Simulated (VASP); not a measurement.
Here is a VASP 6.6.1 calculation.

Contents of INCAR:

```
ALGO = Normal
EDIFF = 1E-7
ENCUT = 520
GGA = PS
ISIF = 2
ISMEAR = 0
LASPH = True
LCHARG = False
LREAL = False
LWAVE = False
NBANDS = 28
NELM = 60
PREC = Accurate
SIGMA = 0.1
```

File KPOINTS:

```
k-points
0
Gamma
  12 12 4
```

The input POSCAR:

```
AgHBr
1.0
    3.2931327086      0.0000000000      0.0000000000
   -1.6465663543      2.8519365836      0.0000000000
    0.0000000000      0.0000000000      9.7605919008
Ag H Br
2 2 2
Direct
    0.3333333333      0.6666666667      0.6439920000
    0.6666666667      0.3333333333      0.3560080000
    0.3333333333      0.6666666667      0.4416300000
    0.6666666667      0.3333333333      0.5583700000
    0.3333333333      0.6666666667      0.1688130000
    0.6666666667      0.3333333333      0.8311870000
```

Potentials or basis: VASP PAW PBE potentials, release 64 (Ag, H, Br).

Launch:

```sh
$ cat potpaw_PBE.64/Ag/POTCAR potpaw_PBE.64/H/POTCAR potpaw_PBE.64/Br/POTCAR > POTCAR
$ mpirun -np 1 vasp_std > vasp.out
```

(1) Estimate the largest force.

(2) Predict the band gap on the k mesh.

Answers

(1) 1.845 eV/Å.

(2) zero (bands 19 and 20 overlap by 0.58 eV).

Caveat: the cell differs from its parent crystal (Zr replaced by Ag, lengths x 0.945, strained); the PAW data sets were made with another functional, which shifts forces and pressure a little.

Cost: the PBEsol single point behind this (6 atoms in its input) needed 2.2 min of wall time on one MPI rank of Intel Xeon Platinum 8488C (Sapphire Rapids). The host was shared with other jobs, which can slow a run.
